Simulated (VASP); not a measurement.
The system is TaN.

```
Ta N
1.0
     0.00000    2.17900    2.17900
     2.17900    0.00000    2.17900
     2.17900    2.17900    0.00000
Ta N
1 1
Direct
  0.50000 0.50000 0.50000
  0.00000 0.00000 0.00000
```

```yaml
Program: VASP 6.6.1
Task: relaxation of cell and atoms
Functional: PBE
Potentials_or_basis: VASP PAW PBE potentials, release 64 (Ta_pv, N)
Cutoff: 600 eV
k_mesh: 13 × 13 × 13
Occupations: methfessel-paxton, width 0.1 eV
Spin: no spin polarisation
```

At the start: pressure 15.4 GPa; volume 10.35 Å³/atom.

Question: Where does the relaxation end?

Answer: Over 4 steps the energy falls by 20.6 meV/atom and the volume is 10.79 Å³/atom (+4.3 %); space group Fm-3m (No. 225, to 0.1 Å) before and after.

Step by step:
| step | energy change (eV) | largest force (eV/Å) | pressure (GPa) | volume (Å³) |
| --- | --- | --- | --- | --- |
| 1 | 0.0000 | 0.0000 | 15.35 | 20.69 |
| 2 | 0.1557 | 0.0000 | -25.96 | 23.80 |
| 3 | -0.0411 | 0.0000 | -0.49 | 21.62 |
| 4 | -0.0411 | 0.0000 | -0.03 | 21.59 |

Final structure:
```xyz
2
Lattice="0.0000 2.2100 2.2100 2.2100 0.0000 2.2100 2.2100 2.2100 0.0000" Properties=species:S:1:pos:R:3 pbc="T T T"
Ta    2.2100    2.2100    2.2100
N     0.0000    0.0000    0.0000
```

Caveat: the highest band is partly filled, so the run has too few bands.

The PBE cell relaxation behind this (2 atoms in its input) needed 1.9 min (wall time) on one MPI rank of Intel Xeon (Emerald Rapids). Launch command: `mpirun -np 1 vasp_std > vasp.out`. The host was shared, so the time is rough.
